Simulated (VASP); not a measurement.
Wanted: the native input for a VASP 6.6.1 run.

* Task: single point
* Functional: PBE
* Potentials or basis: VASP PAW PBE potentials, release 64 (Al, N, Ga_d)
* Cutoff: 520 eV
* k mesh: 8 × 8 × 6
* Occupations: fermi-dirac, width 0.02 eV
* Spin: no spin polarisation
* Dipole correction: no
* Further INCAR settings: ALGO = Normal; EDIFF = 1e-06; NBANDS = 21

The structure of AlGaN2 lies in POSCAR:

```
AlGaN2
1.0
    2.7524717319      0.0000000000      0.0000000000
    0.0000000000      2.7524717319      0.0000000000
    0.0000000000      0.0000000000      3.8964426401
Al N Ga
1 2 1
Direct
    0.0000000000      0.0000000000      0.0000000000
    0.0000000000      0.0000000000      0.5000000000
    0.5000000000      0.5000000000      0.0000000000
    0.5000000000      0.5000000000      0.5000000000
```

This cell differs from its parent crystal: strain -5.8%.

One way to write it, as run:

INCAR

```
PREC = Accurate
ENCUT = 520
EDIFF = 1E-6
ISMEAR = -1
SIGMA = 0.02
LREAL = False
LASPH = True
NELM = 100
ALGO = Normal
ISIF = 2
LWAVE = False
LCHARG = True
GGA = PE
LELF = True
LVHAR = True
NBANDS = 21
```

KPOINTS

```
Automatic mesh
0
Gamma
  8 8 6
```

Potentials or basis: VASP PAW PBE potentials, release 64 (Al, N, Ga_d).

Run with:

```console
$ cat potpaw_PBE.64/Al/POTCAR potpaw_PBE.64/N/POTCAR potpaw_PBE.64/Ga_d/POTCAR > POTCAR
$ mpirun -np 1 vasp_std > vasp.out
```

Results of the run:

```
Pressure               : 76.4 GPa
Band gap on the k mesh : 2.43 eV, indirect (least direct gap 4.11 eV)
```

Caveat: the cell differs from its parent crystal (strain -5.8%).

Wall time 12 s on 1 thread of AMD EPYC 9R45 96-Core Processor (Zen 5), on a shared host, peak memory 0.13 GiB.
